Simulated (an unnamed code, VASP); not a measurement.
AlP in VASP and in the unnamed code

```
CELL_PARAMETERS angstrom
0.00000 2.72550 2.72550
2.72550 0.00000 2.72550
2.72550 2.72550 0.00000
ATOMIC_POSITIONS crystal
P 0.75000 0.75000 0.75000
Al 0.00000 0.00000 0.00000
```

Alike in both runs: task relaxation of cell and atoms; functional PBE; k mesh 8 × 8 × 8; occupations fermi-dirac, width 0.05 eV; no spin polarisation.

|  | VASP | unnamed code |
| --- | --- | --- |
| version | VASP 6.6.1 | unnamed code |
| potentials or method | VASP PAW PBE potentials, release 64 (P, Al), cutoff 500 eV | all-electron LAPW, scalar-relativistic |

```tsv
	VASP	unnamed code	unnamed code less VASP
relaxed volume (Å³/atom)	20.86	20.87	+0.008
relaxed cell length with the largest relative difference (Å)	3.893	3.893	+0.0005
```

The unnamed code ran all-electron here, and VASP with PAW potentials.

Run times:

- unnamed code: 21 s of wall time on 1 thread of an Intel Xeon at 2.5 GHz (Skylake/Cascade Lake), started by `dft run input.yaml --threads 1 --pin off --max-ram 3072MiB --backend cpu --events-out ev --progress --plain --runs-dir out`.

Each time is that of a single run on a shared host, so it is rough. The unnamed code's time covers its whole relaxation, of 4 steps. The unnamed code was a development build. These times show the scale of the cost.
